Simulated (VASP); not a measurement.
Set up this calculation in VASP 6.6.1, as the native input.

```yaml
Task: single point
Functional: revPBE
Potentials_or_basis: VASP PAW PBE potentials, release 64 (Si, Au)
Cutoff: 500 eV
k_mesh: 6 × 6 × 6
Occupations: methfessel-paxton, width 0.1 eV
Spin: no spin polarisation
Dipole_correction: no
Further_INCAR_settings: ALGO = Normal; EDIFF = 1e-06; NBANDS = 26
```

The structure of SiAu3 lies in POSCAR:

```
SiAu3
1.0
    0.0000000000      3.2857340000      3.2857340000
    3.2857340000      0.0000000000      3.2857340000
    3.2857340000      3.2857340000      0.0000000000
Si Au
1 3
Direct
    0.0000000000      0.0000000000      0.0000000000
    0.2500000000      0.2500000000      0.2500000000
    0.7500000000      0.7500000000      0.7500000000
    0.5000000000      0.5000000000      0.5000000000
```

These files were run (other wordings do the same):

INCAR

```
ALGO = Normal
EDIFF = 1E-6
ENCUT = 500
GGA = RE
GGA_COMPAT = F
ISIF = 2
ISMEAR = 1
LASPH = T
LCHARG = F
LREAL = F
LWAVE = F
NBANDS = 26
NELM = 120
PREC = Accurate
SIGMA = 0.1
```

KPOINTS

```
k-points
0
Gamma
  6 6 6
```

Potentials or basis: VASP PAW PBE potentials, release 64 (Si, Au).

Command:

```sh
$ cat potpaw_PBE.64/Si/POTCAR potpaw_PBE.64/Au/POTCAR > POTCAR
$ mpirun -np 1 vasp_std > vasp.out
```

It gave:

```yaml
Pressure: 1.0 GPa
Band_gap_on_the_k_mesh: zero (an odd number of electrons rules out a gap without spin polarisation)
```

Caveat: the PAW data sets were made with another functional, which shifts forces and pressure a little; spin-orbit coupling is left out, which moves the levels of the heavy elements.

Run time: 27 s on 1 thread of Intel Xeon 8481C, on a shared host, peak memory 0.21 GiB.
